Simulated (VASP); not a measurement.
**MoSe: single point with PBE**

The system is MoSe.

```
Mo Se
1.0
     0.00000    2.61016    2.61016
     2.61016    0.00000    2.61016
     2.61016    2.61016    0.00000
Mo Se
1 1
Cartesian
  0.0000 0.0000 0.0000
  2.6102 2.6102 2.6102
```

```json
{
 "Program": "VASP 6.6.1",
 "Task": "single point",
 "Functional": "PBE",
 "Potentials or basis": "VASP PAW PBE potentials, release 64 (Mo_sv, Se)",
 "Cutoff": "520 eV",
 "k mesh": "14 × 14 × 14",
 "Occupations": "gaussian, width 0.1 eV",
 "Spin": "collinear spin",
 "Starting moments": "[1.28, 0.02] μB",
 "Fixed moment": "1.5 μB"
}
```

- Pressure: 4.1 GPa
- Net moment: 1.50 μB per cell
- Site moments: Mo +1.35; Se +0.00 μB
- Valence electrons inside the program's atomic spheres: Mo 12.37; Se 3.95

Run time: 2.6 min on 1 thread of Oxide Virtual Turin-like Processor, with other jobs on the host, peak memory 0.22 GiB.

Caveat: the cell stands under pressure; the total moment is fixed, so each spin has its own Fermi level and the state may be an excited one.
